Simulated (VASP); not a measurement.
A run of VASP 6.6.1 is set up as follows.

INCAR

```
PREC = Accurate ; ENCUT = 500
EDIFF = 1E-6 ; ISMEAR = 0
SIGMA = 0.01 ; LREAL = F
LASPH = T ; NELM = 120
ALGO = Normal ; ISIF = 2
LWAVE = F ; LCHARG = F
GGA = PS ; NBANDS = 16
GGA_COMPAT = F
```

File KPOINTS:

```
regular mesh
0
Gamma
  12 12 12
```

Contents of POSCAR:

```
InAs
1.0
    0.0501131658      3.0795050871      3.0795050871
    3.0795050871      0.0501131658      3.0795050871
    3.0795050871      3.0795050871      0.0501131658
In As
1 1
Direct
    0.0012745398      0.0012745398      0.0012745398
    0.2487254602      0.2487254602      0.2487254602
```

Potentials or basis: VASP PAW PBE potentials, release 64 (In_d, As).

Command:

```sh
$ cat potpaw_PBE.64/In_d/POTCAR potpaw_PBE.64/As/POTCAR > POTCAR
$ mpirun -np 1 vasp_std > vasp.out
```

(1) What does it give for the band gap on the k mesh?

(2) Predict the pressure.

Results:

(1) zero (filled and empty bands touch).

(2) -0.5 GPa.

Caveat: the PAW data sets were made with another functional, which shifts forces and pressure a little; spin-orbit coupling is left out, which moves the levels of the heavy elements.

The PBEsol single point behind this (2 atoms in its input) took 93 s on one MPI rank of Intel Xeon Platinum 8375C (Ice Lake). The host was shared with other jobs, which can slow a run.
